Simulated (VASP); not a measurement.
# Cu (I4/mmm) in VASP: single point with PBEsol

Aim: the single point of Cu with PBEsol.

Everything below comes from runs of VASP 6.6.1. Logs are shortened: lines on timing, memory, paths and dates and some standing lists are left out, and cuts for length are marked.

## Step 1: The cell of the first run

The structure is tetragonal, space group I4/mmm (No. 139). Conventional cell: a = 2.419 Å, b = 2.419 Å, c = 3.754 Å, α = 90.00°, β = 90.00°, γ = 90.00°. Within 3.2 Å of Cu (site symmetry 4/mmm) lie 12 Cu at 2.42 to 2.54 Å.

## Step 2: Single point, PBEsol (biaxial strain in the a-b plane: -4.0 %, then relaxed in part)

INCAR

```
ALGO = Normal
EDIFF = 1E-6
ENCUT = 820
GGA = PS
GGA_COMPAT = False
ISIF = 2
ISMEAR = 0
LASPH = True
LCHARG = False
LREAL = False
LWAVE = False
NBANDS = 26
NELM = 120
PREC = Accurate
SIGMA = 0.1
```

KPOINTS

```
k-points
0
Gamma
  20 20 14
```

POSCAR

```
Cu
1.0
    1.7104379417      1.7104379417      0.0000000000
   -1.7104379417      1.7104379417      0.0000000000
    0.0000000000      0.0000000000      3.7538013658
Cu
2
Direct
    0.0000000000      0.0000000000      0.0000000000
    0.5000000000      0.5000000000      0.5000000000
```

Potentials or basis: VASP PAW PBE potentials, release 64 (Cu_sv_GW).

Started as:

```
$ cat potpaw_PBE.64/Cu_sv_GW/POTCAR > POTCAR
$ mpirun -np 1 vasp_std > vasp.out
```

OUTCAR:

```text
EDIFF = 1E-6
   ENCUT = 820
   GGA = PS
   ISIF = 2
   ISMEAR = 0
   LASPH = True
   LREAL = False
   NELM = 120
   PREC = Accurate

 ion  position               nearest neighbor table
   1  0.000  0.000  0.000-   2 2.54   2 2.54   2 2.54   2 2.54   2 2.54   2 2.54   2 2.54   2 2.54

   2  0.500  0.500  0.500-   1 2.54   1 2.54   1 2.54   1 2.54   1 2.54   1 2.54   1 2.54   1 2.54

  LATTYP: Found a simple tetragonal cell.
 ALAT       =     2.4189245347
 C/A-ratio  =     1.5518472411

  Lattice vectors:

 A1 = (   1.7104379417,   1.7104379417,   0.0000000000)
 A2 = (  -1.7104379417,   1.7104379417,   0.0000000000)
 A3 = (   0.0000000000,   0.0000000000,   3.7538013658)

Analysis of symmetry for initial positions (statically):
=====================================================================
 Subroutine PRICEL returns following result:

  LATTYP: Found a body centered tetragonal cell.
 ALAT       =     2.4189245347
 C/A-ratio  =     1.5518472411

  Lattice vectors:

 A1 = (   1.7104379417,   0.0000000000,  -1.8769006829)
 A2 = (  -1.7104379417,   0.0000000000,  -1.8769006829)
 A3 = (   0.0000000000,   1.7104379417,   1.8769006829)

   2 primitive cells build up your supercell.

 Routine SETGRP: Setting up the symmetry group for a
 simple tetragonal supercell.

 Subroutine GETGRP returns: Found 16 space group operations
 (whereof 16 operations were pure point group operations)
 out of a pool of 16 trial point group operations.

The static configuration has the point symmetry D_4h.

Analysis of symmetry for dynamics (positions and initial velocities):
=====================================================================
 Subroutine PRICEL returns following result:

  LATTYP: Found a body centered tetragonal cell.
 ALAT       =     2.4189245347
 C/A-ratio  =     1.5518472411

  Lattice vectors:

 A1 = (   1.7104379417,   0.0000000000,  -1.8769006829)
 A2 = (  -1.7104379417,   0.0000000000,  -1.8769006829)
 A3 = (   0.0000000000,   1.7104379417,   1.8769006829)

   2 primitive cells build up your supercell.

 Routine SETGRP: Setting up the symmetry group for a
 simple tetragonal supercell.

 Subroutine GETGRP returns: Found 16 space group operations
 (whereof 16 operations were pure point group operations)
 out of a pool of 16 trial point group operations.

The dynamic configuration has the point symmetry D_4h.

 Subroutine INISYM returns: Found 16 space group operations
 (whereof 16 operations are pure point group operations),
 and found     2 'primitive' translations

----------------------------------------------------------------------------------------

                                     Primitive cell

  volume of cell :      10.9821

  direct lattice vectors                    reciprocal lattice vectors
     1.710437942  0.000000000 -1.876900683     0.292322795  0.292322795 -0.266396621
    -1.710437942  0.000000000 -1.876900683    -0.292322795  0.292322795 -0.266396621
     0.000000000  1.710437942  1.876900683     0.000000000  0.584645590  0.000000000

  length of vectors
     2.539360968  2.539360968  2.539360968     0.491805239  0.491805239  0.584645590

  position of ions in fractional coordinates (direct lattice)
     0.000000000  0.000000000  0.000000000

  ion indices of the primitive-cell ions
   primitive index   ion index
                 1           1

----------------------------------------------------------------------------------------

 KPOINTS: k-points

Automatic generation of k-mesh.
 Grid dimensions read from file:
 generate k-points for:   20   20   14

 Generating k-lattice:

  Cartesian coordinates                     Fractional coordinates (reciprocal lattice)
     0.014616140  0.014616140  0.000000000     0.050000000  0.000000000  0.000000000
    -0.014616140  0.014616140  0.000000000     0.000000000  0.050000000  0.000000000
     0.000000000  0.000000000  0.019028330     0.000000000  0.000000000  0.071428571

  Length of vectors
     0.020670343  0.020670343  0.019028330

  Shift w.r.t. Gamma in fractional coordinates (k-lattice)
     0.000000000  0.000000000  0.000000000

 Subroutine IBZKPT returns following result:
 ===========================================

 Found    528 irreducible k-points:

 Following reciprocal coordinates:
            Coordinates               Weight
  0.000000  0.000000  0.000000      1.000000
  0.050000  0.000000  0.000000      4.000000
  0.100000  0.000000  0.000000      4.000000
  0.150000  0.000000  0.000000      4.000000
  0.200000  0.000000  0.000000      4.000000
  0.250000  0.000000  0.000000      4.000000
[... 16 lines left out ...]
  0.150000  0.100000  0.000000      8.000000
  0.200000  0.100000  0.000000      8.000000
 [... further k-points ...]
   k-points           NKPTS =    528   k-points in BZ     NKDIM =    528   number of bands    NBANDS=     26
   number of dos      NEDOS =    301   number of ions     NIONS =      2
   total plane-waves  NPLWV =  20736
   dimension x,y,z NGX =    24 NGY =   24 NGZ =   36
   dimension x,y,z NGXF=    48 NGYF=   48 NGZF=   72
   ions per type =               2
   NGX,Y,Z   is equivalent  to a cutoff of  16.49, 16.49, 15.94 a.u.
   NGXF,Y,Z  is equivalent  to a cutoff of  32.99, 32.99, 31.89 a.u.
 SYSTEM =  unknown system
   PREC   = accura    normal or accurate (medium, high low for compatibility)
   ISTART =      0    job   : 0-new  1-cont  2-samecut
   ICHARG =      2    charge: 1-file 2-atom 10-const
   ISPIN  =      1    spin polarized calculation?
   LNONCOLLINEAR =      F non collinear calculations
   LSORBIT =      F    spin-orbit coupling
   LASPH  =      T    aspherical Exc in radial PAW
   ENCUT  =  820.0 eV  60.27 Ry    7.76 a.u.   5.65  5.65  8.76*2*pi/ulx,y,z
   NELM   =    120;   NELMIN=  2; NELMDL= -5     # of ELM steps
   EDIFF  = 0.1E-05   stopping-criterion for ELM
   LREAL  =      F    real-space projection
   EDIFFG = 0.1E-04   stopping-criterion for IOM
   NSW    =      0    number of steps for IOM
   IBRION =     -1    ionic relax: 0-MD 1-quasi-New 2-CG
   NFREE  =      0    steps in history (QN), initial steepest desc. (CG)
   ISIF   =      2    stress and relaxation
   ISYM   =      2    0-nonsym 1-usesym 2-fastsym
   POTIM  = 0.5000    time-step for ionic-motion
   TEBEG  =    0.0;   TEEND  =   0.0 temperature during run
   PSTRESS=    0.0 pullay stress
   NELECT =      38.0000    total number of electrons
   NUPDOWN=      -1.0000    fix difference up-down
   EMIN   =  10.00;   EMAX   =-10.00  energy-range for DOS
   EFERMI =   0.00;   METHOD = LEGACY
   ISMEAR =     0;   SIGMA  =   0.10  broadening in eV -4-tet -1-fermi 0-gaus
   EFERMI_NEDOS =   21; number of points for ismear=-14 and -15
   IALGO  =     38    algorithm
   IMIX   =      4    mixing-type and parameters
     AMIX     =   0.40;   BMIX     =  1.00
     AMIX_MAG =   1.60;   BMIX_MAG =  1.00
  volume/ion in A,a.u.               =      10.98        74.11
  Fermi-wavevector in a.u.,A,eV,Ry     =   1.965308  3.713894 52.551650  3.862437
  Thomas-Fermi vector in A             =   2.989298
   LORBIT       =      0    0 simple, 1 ext, 2 COOP (PROOUT), +10 PAW based schemes
   GGA     = PS    functional components
   LHFCALC =     F    Hartree Fock is set to
   AEXX    =    0.0000 exact exchange contribution
   IVDW    =     0    specifies the selected vdW correction
   LEPSILON=     F    determine dielectric tensor
   LRPA    =     F    only Hartree local field effects (RPA)
 non-spin polarized calculation
 Gauss-broadening in eV      SIGMA  =   0.10
  energy-cutoff  :      820.00
  volume of cell :       21.96
 maximum number of plane-waves:      1196
 NGX is ok and might be reduce to    24

 number of electron      37.9999995 magnetization

 Free energy of the ion-electron system (eV)
  ---------------------------------------------------
  ext. energy  EPLUGINS =         0.00000000
  ---------------------------------------------------
  free energy    TOTEN  =        -8.72958415 eV

  energy without entropy =       -8.72559997  energy(sigma->0) =       -8.72759206

 E-fermi :   8.3447     XC(G=0): -14.0257

 val. band max:        8.3404200881   @ k =   0.5000   0.0000   0.0714
 cond. band min:       8.3534406459   @ k =   0.3500   0.0000   0.3571
 fundamental gap:      0.0130205578
 Fermi energy:         8.3447142601

 k-point     1 :       0.0000    0.0000    0.0000
  band No.  band energies     occupation
      1    -104.1169      2.00000
      2    -104.0967      2.00000
      3     -61.6880      2.00000
      4     -61.5970      2.00000
      5     -61.5970      2.00000
      6     -61.5629      2.00000
[... 18 lines left out ...]
     25      31.1804      0.00000
     26      31.7279      0.00000

 k-point     2 :       0.0500    0.0000    0.0000
  band No.  band energies     occupation
      1    -104.1166      2.00000
      2    -104.0965      2.00000
      3     -61.6871      2.00000
      4     -61.5993      2.00000
      5     -61.5965      2.00000
      6     -61.5634      2.00000
[... 18 lines left out ...]
     25      31.5966      0.00000
     26      32.0161      0.00000

 k-point     3 :       0.1000    0.0000    0.0000
  band No.  band energies     occupation
      1    -104.1156      2.00000
      2    -104.0962      2.00000
      3     -61.6840      2.00000
      4     -61.6063      2.00000
      5     -61.5953      2.00000
      6     -61.5690      2.00000
[... 18 lines left out ...]
     25      30.2621      0.00000
     26      32.5592      0.00000

 k-point     4 :       0.1500    0.0000    0.0000
  band No.  band energies     occupation
      1    -104.1138      2.00000
      2    -104.0956      2.00000
      3     -61.6792      2.00000
      4     -61.6169      2.00000
      5     -61.5932      2.00000
      6     -61.5821      2.00000
[... 18 lines left out ...]
     25      29.3466      0.00000
     26      29.9136      0.00000
[... 496 lines left out ...]
      1    -104.1142      2.00000
      2    -104.0956      2.00000
      3     -61.6802      2.00000
      4     -61.6073      2.00000
      5     -61.6017      2.00000
      6     -61.5723      2.00000
[... 18 lines left out ...]
     25      31.2842      0.00000
     26      31.5792      0.00000

 k-point    23 :       0.1500    0.1000    0.0000
  band No.  band energies     occupation
      1    -104.1125      2.00000
      2    -104.0950      2.00000
      3     -61.6754      2.00000
      4     -61.6163      2.00000
      5     -61.6012      2.00000
      6     -61.5837      2.00000
[... 18 lines left out ...]
     25      30.0142      0.00000
     26      32.0033      0.00000

 k-point    24 :       0.2000    0.1000    0.0000
  band No.  band energies     occupation
      1    -104.1103      2.00000
      2    -104.0943      2.00000
      3     -61.6691      2.00000
      4     -61.6294      2.00000
      5     -61.5999      2.00000
      6     -61.5987      2.00000
[... 18 lines left out ...]
     25      28.0860      0.00000
     26      31.5257      0.00000

 [... further k-points ...]

------------------------ aborting loop because EDIFF is reached ----------------------------------------

  FORCE on cell =-STRESS in cart. coord.  units (eV):
  Direction    XX          YY          ZZ          XY          YZ          ZX
  --------------------------------------------------------------------------------------
  -------------------------------------------------------------------------------------
  Total        1.0229835      1.0229835     -0.1910222      0.0000000      0.0000000      0.0000000
  in kB       74.6213793     74.6213793    -13.9340856      0.0000000      0.0000000      0.0000000
  external PRESSURE =      45.1028910 kB  Pullay stress =       0.0000000 kB

 VOLUME and BASIS-vectors are now :
 -----------------------------------------------------------------------------
  energy-cutoff  :      820.00
  volume of cell :       21.96
      direct lattice vectors                 reciprocal lattice vectors
     1.710437942  1.710437942  0.000000000     0.292322795  0.292322795  0.000000000
    -1.710437942  1.710437942  0.000000000    -0.292322795  0.292322795  0.000000000
     0.000000000  0.000000000  3.753801366     0.000000000  0.000000000  0.266396621

 POSITION                                       TOTAL-FORCE (eV/Angst)
 -----------------------------------------------------------------------------------
      0.00000      0.00000      0.00000         0.000000      0.000000     -0.000000
      0.00000      1.71044      1.87690        -0.000000     -0.000000      0.000000
 -----------------------------------------------------------------------------------
    total drift:                               -0.000000      0.000000     -0.000000

  FREE ENERGIE OF THE ION-ELECTRON SYSTEM (eV)
  ---------------------------------------------------
  free  energy   TOTEN  =        -8.7295841461 eV

  energy  without entropy=       -8.7255999720  energy(sigma->0) =       -8.72759206
```

It took 6.1 min on 1 thread of Intel Xeon Platinum 8488C (Sapphire Rapids), shared host; peak memory 0.63 GiB.

What came out:

```yaml
Free_energy: -8.7296 eV
Pressure: 4.5 GPa
Band_gap_on_the_k_mesh: zero (bands 19 and 20 overlap by 8.38 eV)
```

Levels at points of the mesh, in eV from the Fermi level:
```tsv
k point	band 15	band 16	band 17	band 18	band 19	band 20	band 21	band 22	band 23	band 24
(0.00, 0.00, 0.00)	-2.61	-2.06	-1.65	-1.54	-1.54	0.04	5.98	15.13	15.13	19.61
(0.50, 0.00, 0.00)	-2.62	-2.62	-2.21	-2.21	0.02	0.02	9.31	9.31	10.23	10.23
(0.50, 0.50, 0.00)	-1.69	-1.69	-1.32	-1.32	2.06	2.06	8.45	8.45	12.80	12.80
(0.00, 0.00, 0.50)	-2.37	-2.37	-2.37	-2.37	-1.86	-1.86	16.39	16.39	18.87	18.87
(0.50, 0.00, 0.50)	-1.76	-1.76	-1.59	-1.59	-1.30	-1.30	4.14	4.14	19.76	19.76
(0.50, 0.50, 0.50)	-2.39	-2.39	-1.32	-1.32	6.52	6.52	6.52	6.52	9.21	9.21
```

Caveat: the cell differs from its parent crystal (biaxial strain in the a-b plane: -4.0 %, then relaxed in part); the stress differs along the axes, from -1 to 7 GPa; the PAW data sets were made with another functional, which shifts forces and pressure a little.
